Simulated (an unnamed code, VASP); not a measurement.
# Two plane-wave programs on ZrO2

```
CELL_PARAMETERS angstrom
3.49300 0.00000 0.00000
0.00000 3.49300 0.00000
0.00000 0.00000 5.07035
ATOMIC_POSITIONS crystal
Zr 0.00000 0.00000 0.00000
Zr 0.50000 0.50000 0.50000
O 0.00000 0.50000 0.28457
O 0.00000 0.50000 0.78457
O 0.50000 0.00000 0.71543
O 0.50000 0.00000 0.21543
```

Change from the starting cell: hydrostatic strain -3.0%.

Alike in both runs: task single point; functional r2SCAN; k mesh 8 × 8 × 6; non-collinear spin, spin-orbit coupling.

```csv
,VASP,unnamed code
version,VASP 6.6.1,unnamed code
potentials or method,"VASP PAW PBE potentials, release 64 (Zr_sv, O)","plane waves, PAW"
plane-wave cutoff (eV),660,500
occupations,"gaussian, width 0.01 eV",fixed
valence electrons in the cell,48,48
```

VASP gave:

- pressure (GPa): 22.5
- traceless stress, the component that is largest in VASP (GPa): -4.90
- rms of the force components (eV/Å): 0.009

Task: Estimate the unnamed code's values.

Result: Pressure (GPa): 22.2; traceless stress, the component that is largest in VASP (GPa): -4.87; rms of the force components (eV/Å): 0.000.

VASP's potentials were made for PBE, not for r2SCAN. Atom by atom the forces differ by 0.009 eV/Å (rms over components).

Run times:

|  | VASP | unnamed code |
| --- | --- | --- |
| wall time | not given | 4.7 s |
| run on | 4 cores (one MPI rank each) | 2 threads |
| processor | virtual AMD Turin | AMD EPYC 7R13 (Zen 3) |
| GPUs | none | 1 NVIDIA H100 GPU |
| launch command | `mpirun -np 4 vasp_ncl > vasp.out` | not recorded |

Each time is that of a single run on a host shared with other jobs, which can slow it. A run may also have computed things that aren't shown. The unnamed code was a development build. These times show the scale of the cost.
